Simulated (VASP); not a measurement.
# H3C2N in VASP: notebook, part 2 of 2

VASP 6.6.1. Earlier steps stand in the parts before.

## (4) Single point, PBE+D3(BJ)

Input file INCAR:

```
SYSTEM = H3C2N
PREC = Accurate
ENCUT = 520
EDIFF = 1E-6
ISMEAR = -1
SIGMA = 0.05
LREAL = Auto
LASPH = .True.
NELM = 120
ALGO = Normal
ISIF = 2
LWAVE = .False.
LCHARG = .True.
GGA = PE
IVDW = 12
LELF = .True.
LVHAR = .True.
NBANDS = 72
GGA_COMPAT = .False.
```

Input file KPOINTS:

```
regular mesh
0
Gamma
  1 1 1
  0 0 0
```

Input file POSCAR:

```
H3C2N
1.0
    8.0517480000      0.0000000000      0.0000000000
    0.0000000000      8.0517480000      0.0000000000
    0.0000000000      0.0000000000      8.0517480000
C N H
12 6 18
Direct
    0.7248860744      0.6130097465      0.5288541072
    0.7330954719      0.6678922391      0.6981713784
    0.7865124443      0.0584593557      0.5126091875
    0.6395257278      0.0048560884      0.4166300287
    0.3440246764      0.5727203584      0.3204397356
    0.2269072505      0.6194803911      0.4527588295
    0.1148322079      0.9173908572      0.1007483096
    0.2013103242      1.0710717722      0.1222343273
    0.1117893903      0.4436055376      0.8668304075
    0.1234266149      0.2849940162      0.7689882992
    0.6545659402      0.2990654948      0.9719876976
    0.5846929139      0.3214084693      0.8091410710
    0.7568170290      0.7241160553      0.8276091105
    0.5421058881     -0.0794485868      0.3463098944
    0.1345546334      0.6534109115      0.5586240404
    0.2756171703      1.1901142460      0.1513211790
    0.1163722461      0.1626479120      0.6912163669
    0.5254759588      0.3273823274      0.6770952096
    0.6929178608      0.4856212589      0.5397213127
    0.6292670859      0.6757414663      0.4525228559
    0.8538766986      0.6272054217      0.4814855110
    0.7890212163      0.1877853107      0.5551341150
    0.7834944660     -0.0100102487      0.6305587308
    0.9028971100      0.0327754917      0.4493682614
    0.4113640914      0.4549198509      0.3498743378
    0.2783246570      0.5552334723      0.1996460893
    0.4347875766      0.6755054927      0.3054864608
    0.0007575995      0.9147951476      0.0346508609
    0.1961934228      0.8415315531      0.0135125938
    0.0858571331      0.8601983072      0.2250318813
    0.2345453434      0.4839073453      0.9191917084
    0.0525227565      0.5411371543      0.7860280774
    0.0174993057      0.4056386265      0.9626729500
    0.7213961490      0.4048065091      1.0107122081
    0.5633559322      0.2710964129      1.0651724321
    0.7344492153      0.1896979389      0.9663615901
```

Potentials or basis: VASP PAW PBE potentials, release 64 (C, N, H).

The run is started by

```bash
$ cat potpaw_PBE.64/C/POTCAR potpaw_PBE.64/N/POTCAR potpaw_PBE.64/H/POTCAR > POTCAR
$ mpirun -np 1 vasp_gam > vasp.out
```

OUTCAR:

```text
SYSTEM = H3C2N
   PREC = Accurate
   ENCUT = 520
   EDIFF = 1E-6
   ISMEAR = -1
   LREAL = Auto
   LASPH = .True.
   NELM = 120
   ISIF = 2
   GGA = PE
   IVDW = 12
 IVDW          = 12

 ion  position               nearest neighbor table
   1  0.725  0.613  0.529-  19 1.06  20 1.11  21 1.11   2 1.43
   2  0.733  0.668  0.698-  13 1.15   1 1.43
   3  0.787  0.058  0.513-  24 1.09  22 1.10  23 1.10   4 1.48
   4  0.640  0.005  0.417-  14 1.18   3 1.48
   5  0.344  0.573  0.320-  27 1.11  26 1.12  25 1.12   6 1.47
   6  0.227  0.619  0.453-  15 1.16   5 1.47
   7  0.115  0.917  0.101-  28 1.06  30 1.13  29 1.14   8 1.43
   8  0.201  0.071  0.122-  16 1.15   7 1.43
   9  0.112  0.444  0.867-  31 1.12  33 1.12  32 1.13  10 1.50
  10  0.123  0.285  0.769-  17 1.17   9 1.50
  11  0.655  0.299  0.972-  34 1.05  35 1.07  36 1.09  12 1.44
  12  0.585  0.321  0.809-  18 1.17  11 1.44
  13  0.757  0.724  0.828-   2 1.15
  14  0.542  0.921  0.346-   4 1.18
  15  0.135  0.653  0.559-   6 1.16
  16  0.276  0.190  0.151-   8 1.15
  17  0.116  0.163  0.691-  10 1.17
[... 17 lines left out ...]
  35  0.563  0.271  0.065-  11 1.07
  36  0.734  0.190  0.966-  11 1.09

  LATTYP: Found a simple cubic cell.
 ALAT       =     8.0517480000

[... 232 lines left out ...]
  band No.  band energies     occupation
      1     -19.8262      2.00000
      2     -19.6731      2.00000
      3     -19.6431      2.00000
      4     -19.6066      2.00000
      5     -19.4887      2.00000
      6     -19.1727      2.00000
[... 52 lines left out ...]
     59       3.0510      0.00000
     60       3.0610      0.00000
 [bands above 60 left out]

------------------------ aborting loop because EDIFF is reached ----------------------------------------

 Edisp (eV)   -1.62026

 E8    (eV) :    -0.3891

  FORCE on cell =-STRESS in cart. coord.  units (eV):
  Direction    XX          YY          ZZ          XY          YZ          ZX
  --------------------------------------------------------------------------------------
  -------------------------------------------------------------------------------------
  Total      -2.32866     1.98878    -1.15485     0.29392    -0.97455     0.11413
  in kB      -7.14736     6.10416    -3.54460     0.90213    -2.99118     0.35031
  external pressure =       -1.53 kB  Pullay stress =        0.00 kB

 VOLUME and BASIS-vectors are now :
 -----------------------------------------------------------------------------
  energy-cutoff  :      520.00
  volume of cell :      522.00
      direct lattice vectors                 reciprocal lattice vectors
     8.051748000  0.000000000  0.000000000     0.124196634  0.000000000  0.000000000
     0.000000000  8.051748000  0.000000000     0.000000000  0.124196634  0.000000000
     0.000000000  0.000000000  8.051748000     0.000000000  0.000000000  0.124196634

 POSITION                                       TOTAL-FORCE (eV/Angst)
 -----------------------------------------------------------------------------------
      5.83660      4.93580      4.25820         0.572935      0.537591     -0.176504
      5.90270      5.37770      5.62150        -0.160095      0.392459     -1.347551
      6.33280      0.47070      4.12740        -0.823623      0.265818      0.364529
      5.14930      0.03910      3.35460         0.019668     -1.209444     -0.358247
      2.77000      4.61140      2.58010        -0.020083     -0.054637     -0.003203
      1.82700      4.98790      3.64550         0.660589     -0.568905     -0.758971
[... 28 lines left out ...]
      4.53600      2.18280      0.52475        -0.923715     -0.131387      0.387690
      5.91360      1.52740      7.78090         0.396926     -0.136435      0.038836
 -----------------------------------------------------------------------------------
    total drift:                               -0.000618      0.019162     -0.000524

  FREE ENERGIE OF THE ION-ELECTRON SYSTEM (eV)
  ---------------------------------------------------
  free  energy   TOTEN  =      -221.7361406585 eV

  energy  without entropy=     -221.7361406584  energy(sigma->0) =     -221.73614066
```

stdout:

```text
POSCAR found type information on POSCAR C N H
 POSCAR found :  3 types and      36 ions
 scaLAPACK will be used
 LDA part: xc-table for (Slater+PW92), standard interpolation
 POSCAR, INCAR and KPOINTS ok, starting setup
 FFT: planning ... GRIDC
 FFT: planning ... GRID_SOFT
 FFT: planning ... GRID
 WAVECAR not read
 entering main loop
```

Run time: 2 min. Hardware: 1 thread of Intel Xeon (Emerald Rapids), shared host; peak memory 0.47 GiB.

Results:

```
Free energy                : -221.7361 eV
Pressure                   : -0.2 GPa
Largest force              : 1.955 eV/Å
Band gap on the k mesh     : 5.99 eV
Dispersion energy per atom : -0.045 eV
```

Forces on the atoms (eV/Å):
```
C    0.573  0.538 -0.177
C   -0.160  0.392 -1.348
C   -0.824  0.266  0.365
C    0.020 -1.209 -0.358
C   -0.020 -0.055 -0.003
C    0.661 -0.569 -0.759
C    1.165 -1.569  0.066
C   -0.849 -0.422  0.087
C   -0.762 -1.208 -0.418
C    0.076  1.053  0.179
C   -0.035 -1.045 -0.517
C   -0.601 -0.184 -0.148
N    0.123  0.454  1.803
N    0.918  1.527  0.650
N   -0.150  0.287 -0.169
N    0.677  1.147  0.072
N    0.040  0.243  0.277
N    0.047  0.076  0.147
H   -0.236 -1.334 -0.440
H    0.522  0.022  0.397
H   -0.497 -0.021 -0.193
H   -0.269  0.105 -0.495
H    0.121 -0.282 -0.076
H    0.166 -0.169 -0.235
H   -0.515  0.489  0.036
H    0.168  0.032  0.610
H   -0.331 -0.202 -0.032
H   -1.217  0.771 -0.663
H   -0.432  0.065  1.121
H    0.644  0.055 -0.745
H   -0.868 -0.343 -0.308
H    0.669 -0.533  0.523
H    0.807  0.650 -0.011
H    0.896  1.239  0.334
H   -0.924 -0.131  0.388
H    0.397 -0.136  0.039
```

Stress tensor (GPa, compression positive):
```
-0.71  0.09  0.04
 0.09  0.61 -0.30
 0.04 -0.30 -0.35
```

Caveat: the k points lie up to 0.78 Å⁻¹ apart.

## (5) Summary

| cell | gap on the mesh (eV) | pressure (GPa) | largest force (eV/Å) |
| --- | --- | --- | --- |
| as given, atomic positions A | 6.14 | 0.3 | 3.13 |
| as given, atomic positions B | 6.02 | 0.4 | 2.86 |
| as given, atomic positions C | 5.99 | -0.2 | 1.96 |

Alike in all rows: task single point; level PBE+D3(BJ); potentials or basis VASP PAW PBE potentials, release 64 (C, N, H); no spin polarisation; k mesh 1 × 1 × 1; cutoff (eV) 520; smearing fermi-dirac 0.05 eV.

Caveats: all runs use coarse meshes; the atoms stand as in a frame of molecular dynamics (at least some runs).

Total energies depend on the potentials used, so only differences within one code and one set of settings carry meaning.
